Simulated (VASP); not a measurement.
# TlBr (Pm-3m) in VASP: a series of runs

TlBr is run at these levels: PBE; tasks: single point.

Everything below comes from runs of VASP 6.6.1. Logs are shortened: lines on timing, memory, paths and dates and some standing lists are left out, and cuts for length are marked.

### Step 1. The cell of the first run

Symmetry: Pm-3m, No. 221, cubic system. The conventional cell has a = 3.946 Å, b = 3.946 Å, c = 3.946 Å, α = 90.00°, β = 90.00°, γ = 90.00°. Within 4.5 Å of Tl (site symmetry m-3m) lie 8 Br at 3.42 Å and 6 Tl at 3.95 Å. Within 4.5 Å of Br (site symmetry m-3m) lie 8 Tl at 3.42 Å and 6 Br at 3.95 Å.

### Step 2. Single point, PBE

INCAR reads:

```
SYSTEM = TlBr
ALGO = Normal
EDIFF = 1E-6
ENCUT = 500
GGA = PE
GGA_COMPAT = .FALSE.
ISIF = 2
ISMEAR = 0
LASPH = .TRUE.
LCHARG = .FALSE.
LREAL = .FALSE.
LWAVE = .FALSE.
NBANDS = 17
NELM = 120
PREC = Accurate
SIGMA = 0.01
```

KPOINTS reads:

```
k-points
0
G
  4 4 4
  0 0 0
```

POSCAR reads:

```
TlBr
1.0
    3.9461933087      0.0000000000      0.0000000000
    0.0000000000      3.9461933087      0.0000000000
    0.0000000000      0.0000000000      3.9461933087
Tl Br
1 1
Direct
    0.0000000000      0.0000000000      0.0000000000
    0.5000000000      0.5000000000      0.5000000000
```

Potentials or basis: VASP PAW PBE potentials, release 64 (Tl_d, Br).

Command:

```
cat potpaw_PBE.64/Tl_d/POTCAR potpaw_PBE.64/Br/POTCAR > POTCAR
mpirun -np 1 vasp_std > vasp.out
```

OUTCAR:

```text
SYSTEM = TlBr
   EDIFF = 1E-6
   ENCUT = 500
   GGA = PE
   ISIF = 2
   ISMEAR = 0
   LASPH = .TRUE.
   LREAL = .FALSE.
   NELM = 120
   PREC = Accurate

 ion  position               nearest neighbor table
   1  0.000  0.000  0.000-   2 3.42   2 3.42   2 3.42   2 3.42   2 3.42   2 3.42   2 3.42   2 3.42

   2  0.500  0.500  0.500-   1 3.42   1 3.42   1 3.42   1 3.42   1 3.42   1 3.42   1 3.42   1 3.42

  LATTYP: Found a simple cubic cell.
 ALAT       =     3.9461933087

  Lattice vectors:

 A1 = (   3.9461933087,   0.0000000000,   0.0000000000)
 A2 = (   0.0000000000,   3.9461933087,   0.0000000000)
 A3 = (   0.0000000000,   0.0000000000,   3.9461933087)

Analysis of symmetry for initial positions (statically):
=====================================================================
 Subroutine PRICEL returns:
 Original cell was already a primitive cell.

 Routine SETGRP: Setting up the symmetry group for a
 simple cubic supercell.

 Subroutine GETGRP returns: Found 48 space group operations
 (whereof 48 operations were pure point group operations)
 out of a pool of 48 trial point group operations.

The static configuration has the point symmetry O_h .

Analysis of symmetry for dynamics (positions and initial velocities):
=====================================================================
 Subroutine PRICEL returns:
 Original cell was already a primitive cell.

 Routine SETGRP: Setting up the symmetry group for a
 simple cubic supercell.

 Subroutine GETGRP returns: Found 48 space group operations
 (whereof 48 operations were pure point group operations)
 out of a pool of 48 trial point group operations.

The dynamic configuration has the point symmetry O_h .

 Subroutine INISYM returns: Found 48 space group operations
 (whereof 48 operations are pure point group operations),
 and found     1 'primitive' translations

----------------------------------------------------------------------------------------

                                     Primitive cell

  volume of cell :      61.4519

  direct lattice vectors                    reciprocal lattice vectors
     3.946193309  0.000000000  0.000000000     0.253408772  0.000000000  0.000000000
     0.000000000  3.946193309  0.000000000     0.000000000  0.253408772  0.000000000
     0.000000000  0.000000000  3.946193309     0.000000000  0.000000000  0.253408772

  length of vectors
     3.946193309  3.946193309  3.946193309     0.253408772  0.253408772  0.253408772

[... 64 lines left out ...]
   NELM   =    120;   NELMIN=  2; NELMDL= -5     # of ELM steps
   EDIFF  = 0.1E-05   stopping-criterion for ELM
   LREAL  =      F    real-space projection
   EDIFFG = 0.1E-04   stopping-criterion for IOM
   NSW    =      0    number of steps for IOM
   IBRION =     -1    ionic relax: 0-MD 1-quasi-New 2-CG
   NFREE  =      0    steps in history (QN), initial steepest desc. (CG)
   ISIF   =      2    stress and relaxation
   ISYM   =      2    0-nonsym 1-usesym 2-fastsym
   POTIM  = 0.5000    time-step for ionic-motion
   TEBEG  =    0.0;   TEEND  =   0.0 temperature during run
   PSTRESS=    0.0 pullay stress
   NELECT =      20.0000    total number of electrons
   NUPDOWN=      -1.0000    fix difference up-down
   EMIN   =  10.00;   EMAX   =-10.00  energy-range for DOS
   EFERMI =   0.00;   METHOD = LEGACY
   ISMEAR =     0;   SIGMA  =   0.01  broadening in eV -4-tet -1-fermi 0-gaus
   EFERMI_NEDOS =   21; number of points for ismear=-14 and -15
   IALGO  =     38    algorithm
   IMIX   =      4    mixing-type and parameters
     AMIX     =   0.40;   BMIX     =  1.00
     AMIX_MAG =   1.60;   BMIX_MAG =  1.00
  volume/ion in A,a.u.               =      30.73       207.35
  Fermi-wavevector in a.u.,A,eV,Ry     =   1.126090  2.128002 17.253261  1.268079
  Thomas-Fermi vector in A             =   2.262770
   LORBIT       =      0    0 simple, 1 ext, 2 COOP (PROOUT), +10 PAW based schemes
   GGA     = PE    functional components
   LHFCALC =     F    Hartree Fock is set to
   AEXX    =    0.0000 exact exchange contribution
   IVDW    =     0    specifies the selected vdW correction
   LEPSILON=     F    determine dielectric tensor
   LRPA    =     F    only Hartree local field effects (RPA)
 non-spin polarized calculation
 Gauss-broadening in eV      SIGMA  =   0.01
  energy-cutoff  :      500.00
  volume of cell :       61.45
 maximum number of plane-waves:      1596
 NGX is ok and might be reduce to    30
   NGX = 15   NGY = 15   NGZ = 15

 number of electron      20.0000001 magnetization

 Free energy of the ion-electron system (eV)
  ---------------------------------------------------
  ext. energy  EPLUGINS =         0.00000000
  ---------------------------------------------------
  free energy    TOTEN  =        -5.50368436 eV

  energy without entropy =       -5.50368436  energy(sigma->0) =       -5.50368436

 E-fermi :   2.7613     XC(G=0):  -9.0885

 val. band max:        2.6740888342   @ k =   0.5000   0.0000   0.0000
 cond. band min:       4.4583575528   @ k =   0.5000   0.0000   0.0000
 fundamental gap:      1.7842687186
 Fermi energy:         2.7612603523

 k-point     1 :       0.0000    0.0000    0.0000
  band No.  band energies     occupation
      1     -11.2117      2.00000
      2      -7.5021      2.00000
      3      -7.5021      2.00000
      4      -7.3117      2.00000
      5      -7.3117      2.00000
      6      -7.3117      2.00000
[... 177 lines left out ...]
      4      -7.4608      2.00000
      5      -7.2516      2.00000
      6      -7.2516      2.00000
[... 9 lines left out ...]
     16      15.6455      0.00000
     17      19.1259      0.00000

------------------------ aborting loop because EDIFF is reached ----------------------------------------

  FORCE on cell =-STRESS in cart. coord.  units (eV):
  Direction    XX          YY          ZZ          XY          YZ          ZX
  --------------------------------------------------------------------------------------
  -------------------------------------------------------------------------------------
  Total        0.7828760      0.7828760      0.7828760      0.0000000      0.0000000     -0.0000000
  in kB       20.4111976     20.4111976     20.4111976      0.0000000      0.0000000     -0.0000000
  external PRESSURE =      20.4111976 kB  Pullay stress =       0.0000000 kB

 VOLUME and BASIS-vectors are now :
 -----------------------------------------------------------------------------
  energy-cutoff  :      500.00
  volume of cell :       61.45
      direct lattice vectors                 reciprocal lattice vectors
     3.946193309  0.000000000  0.000000000     0.253408772  0.000000000  0.000000000
     0.000000000  3.946193309  0.000000000     0.000000000  0.253408772  0.000000000
     0.000000000  0.000000000  3.946193309     0.000000000  0.000000000  0.253408772

 POSITION                                       TOTAL-FORCE (eV/Angst)
 -----------------------------------------------------------------------------------
      0.00000      0.00000      0.00000         0.000000      0.000000      0.000000
      1.97310      1.97310      1.97310         0.000000      0.000000      0.000000
 -----------------------------------------------------------------------------------
    total drift:                               -0.000000     -0.000000     -0.000000

  FREE ENERGIE OF THE ION-ELECTRON SYSTEM (eV)
  ---------------------------------------------------
  free  energy   TOTEN  =        -5.5036843614 eV

  energy  without entropy=       -5.5036843614  energy(sigma->0) =       -5.50368436
```

OSZICAR:

```text
N       E                     dE             d eps       ncg     rms          rms(c)
DAV:   1     0.987553662121E+02    0.98755E+02   -0.94631E+03   340   0.984E+02
DAV:   2    -0.182761328589E+01   -0.10058E+03   -0.98111E+02   426   0.221E+02
DAV:   3    -0.573635755154E+01   -0.39087E+01   -0.38998E+01   392   0.378E+01
DAV:   4    -0.575968684320E+01   -0.23329E-01   -0.23326E-01   413   0.351E+00
DAV:   5    -0.575991586577E+01   -0.22902E-03   -0.22902E-03   395   0.344E-01    0.291E+00
DAV:   6    -0.552770770498E+01    0.23221E+00   -0.34486E-01   369   0.293E+00    0.170E+00
DAV:   7    -0.550315655333E+01    0.24551E-01   -0.11672E-01   367   0.148E+00    0.884E-01
DAV:   8    -0.550380008906E+01   -0.64354E-03   -0.14592E-02   371   0.782E-01    0.169E-01
DAV:   9    -0.550356994227E+01    0.23015E-03   -0.10072E-03   375   0.177E-01    0.690E-02
DAV:  10    -0.550368215536E+01   -0.11221E-03   -0.22447E-04   364   0.789E-02    0.172E-02
DAV:  11    -0.550368413677E+01   -0.19814E-05   -0.22634E-05   417   0.327E-02    0.665E-03
DAV:  12    -0.550368436137E+01   -0.22460E-06   -0.26111E-06   368   0.767E-03
   1 F= -.55036844E+01 E0= -.55036844E+01  d E =-.263559E-36
```

Wall time 18 s (1 thread of Intel Xeon 8259CL, shared host); peak memory 0.14 GiB.

What came out:

```yaml
Free_energy: -5.5037 eV
Pressure: 2.0 GPa
Band_gap_on_the_k_mesh: 1.78 eV
```

Caveat: spin-orbit coupling is left out, which moves the levels of the heavy elements. A k mesh can miss the band edges.

### Step 3. Single point, PBE

INCAR reads:

```
SYSTEM = TlBr
PREC = Accurate
ENCUT = 500
EDIFF = 1E-6
ISMEAR = 0
SIGMA = 0.01
LREAL = .FALSE.
LASPH = .TRUE.
NELM = 120
ALGO = Normal
ISIF = 2
LWAVE = .FALSE.
LCHARG = .FALSE.
GGA = PE
NBANDS = 17
GGA_COMPAT = .FALSE.
```

KPOINTS reads:

```
regular mesh
0
G
  6 6 6
  0 0 0
```

POSCAR is that of step 2.

Potentials or basis: VASP PAW PBE potentials, release 64 (Tl_d, Br).

Command:

```
cat potpaw_PBE.64/Tl_d/POTCAR potpaw_PBE.64/Br/POTCAR > POTCAR
mpirun -np 1 vasp_std > vasp.out
```

Wall time 34 s (1 thread of Intel Xeon 8259CL, shared host); peak memory 0.15 GiB.

It converged, with:

| Item | Value |
| --- | --- |
| Free energy | -5.5164 eV |
| Pressure | 1.9 GPa |
| Band gap on the k mesh | 1.79 eV |

Levels at points of the mesh, in eV from the valence-band top:
```csv
k point,band 8,band 9,band 10,band 11,band 12,band 13
"(0.00, 0.00, 0.00)",-1.42,-1.42,-1.42,6.94,6.94,7.31
"(0.50, 0.00, 0.00)",-0.89,-0.89,0.00,1.79,5.76,5.76
"(0.50, 0.50, 0.00)",-3.11,-3.11,-0.81,4.89,4.89,7.46
"(0.50, 0.50, 0.50)",-2.05,-2.05,-2.05,2.03,2.03,2.03
```

Caveat: spin-orbit coupling is left out, which moves the levels of the heavy elements. PBE gaps usually lie below the measured ones, often by a third to a half.

### Step 4. Single point, PBE

INCAR reads:

```
ALGO = Normal
EDIFF = 1E-6
ENCUT = 500
GGA = PE
GGA_COMPAT = False
ISIF = 2
ISMEAR = 0
LASPH = True
LCHARG = False
LREAL = False
LWAVE = False
NBANDS = 17
NELM = 120
PREC = Accurate
SIGMA = 0.01
```

KPOINTS reads:

```
k-points
0
Gamma
  6 6 6
```

POSCAR is that of step 3.

Potentials or basis: VASP PAW PBE potentials, release 64 (Tl_d, Br).

Command:

```
cat potpaw_PBE.64/Tl_d/POTCAR potpaw_PBE.64/Br/POTCAR > POTCAR
mpirun -np 1 vasp_std > vasp.out
```

OUTCAR:

```text
EDIFF = 1E-6
   ENCUT = 500
   GGA = PE
   ISIF = 2
   ISMEAR = 0
   LASPH = True
   LREAL = False
   NELM = 120
   PREC = Accurate

 ion  position               nearest neighbor table
   1  0.000  0.000  0.000-   2 3.42   2 3.42   2 3.42   2 3.42   2 3.42   2 3.42   2 3.42   2 3.42

   2  0.500  0.500  0.500-   1 3.42   1 3.42   1 3.42   1 3.42   1 3.42   1 3.42   1 3.42   1 3.42

  LATTYP: Found a simple cubic cell.
 ALAT       =     3.9461933087

  Lattice vectors:

[... 581 lines left out ...]
------------------------ aborting loop because EDIFF is reached ----------------------------------------

  FORCE on cell =-STRESS in cart. coord.  units (eV):
  Direction    XX          YY          ZZ          XY          YZ          ZX
  --------------------------------------------------------------------------------------
  -------------------------------------------------------------------------------------
  Total        0.7318819      0.7318819      0.7318819     -0.0000000      0.0000000      0.0000000
  in kB       19.0816753     19.0816753     19.0816753     -0.0000000      0.0000000      0.0000000
  external PRESSURE =      19.0816753 kB  Pullay stress =       0.0000000 kB

 VOLUME and BASIS-vectors are now :
 -----------------------------------------------------------------------------
  energy-cutoff  :      500.00
  volume of cell :       61.45
      direct lattice vectors                 reciprocal lattice vectors
     3.946193309  0.000000000  0.000000000     0.253408772  0.000000000  0.000000000
     0.000000000  3.946193309  0.000000000     0.000000000  0.253408772  0.000000000
     0.000000000  0.000000000  3.946193309     0.000000000  0.000000000  0.253408772

 POSITION                                       TOTAL-FORCE (eV/Angst)
 -----------------------------------------------------------------------------------
      0.00000      0.00000      0.00000         0.000000      0.000000      0.000000
      1.97310      1.97310      1.97310         0.000000      0.000000      0.000000
 -----------------------------------------------------------------------------------
    total drift:                               -0.000000     -0.000000     -0.000000

  FREE ENERGIE OF THE ION-ELECTRON SYSTEM (eV)
  ---------------------------------------------------
  free  energy   TOTEN  =        -5.5163622487 eV

  energy  without entropy=       -5.5163622487  energy(sigma->0) =       -5.51636225
```

stdout:

```text
POSCAR found type information on POSCAR TlBr
 POSCAR found :  2 types and       2 ions
 scaLAPACK will be used
 LDA part: xc-table for (Slater+PW92), standard interpolation
 POSCAR, INCAR and KPOINTS ok, starting setup
 FFT: planning ... GRIDC
 FFT: planning ... GRID_SOFT
 FFT: planning ... GRID
 WAVECAR not read
 entering main loop
```

Wall time 34 s (1 thread of Intel Xeon 8259CL, shared host); peak memory 0.15 GiB.

Results:

- Free energy: -5.5164 eV
- Pressure: 1.9 GPa
- Band gap on the k mesh: 1.79 eV

Caveat: spin-orbit coupling is left out, which moves the levels of the heavy elements.
